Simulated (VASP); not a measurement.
Input of a VASP 6.6.1 run:

The input INCAR:

```
PREC     = Accurate       # precision mode
ENCUT    = 500            # plane-wave cutoff, eV
EDIFF    = 1E-6           # SCF threshold, eV
ISMEAR   = 0              # smearing method
SIGMA    = 0.1            # smearing width, eV
LREAL    = False          # projectors in reciprocal space
LASPH    = True           # aspherical terms in the spheres
NELM     = 200            # most SCF steps
ALGO     = Normal         # electronic algorithm
ISIF     = 2              # what is computed and relaxed
LWAVE    = False          # write WAVECAR
LCHARG   = False          # write CHGCAR
ISPIN    = 2              # spin polarisation
MAGMOM   = 2 0 0 0        # initial moments
LORBIT   = 11             # projections on sites
LMAXMIX  = 4              # l up to which the mixer works
GGA      = PE             # functional
NBANDS   = 40             # bands
GGA_COMPAT= False
```

Contents of KPOINTS:

```
Automatic mesh
0
Gamma
  4 4 4
```

File POSCAR:

```
VSn3
1.0
    0.0000000000      3.7191374977      3.7191374977
    3.7191374977      0.0000000000      3.7191374977
    3.7191374977      3.7191374977      0.0000000000
V Sn
1 3
Direct
    0.0000000000      0.0000000000      0.0000000000
    0.5000000000      0.5000000000      0.5000000000
    0.2500000000      0.2500000000      0.2500000000
    0.7500000000      0.7500000000      0.7500000000
```

Potentials or basis: VASP PAW PBE potentials, release 64 (V_sv, Sn_d).

The run is started by

```console
$ cat potpaw_PBE.64/V_sv/POTCAR potpaw_PBE.64/Sn_d/POTCAR > POTCAR
$ mpirun -np 1 vasp_std > vasp.out
```

(1) Predict the pressure.

(2) Predict the net moment.

Answers

(1) -3.1 GPa.

(2) 3.38 μB per cell.

Caveat: the k points lie up to 0.37 Å⁻¹ apart.

The PBE single point behind this (4 atoms in its input) took 2.8 min on one MPI rank of Intel Xeon 8481C. The host was shared, so the time is rough.
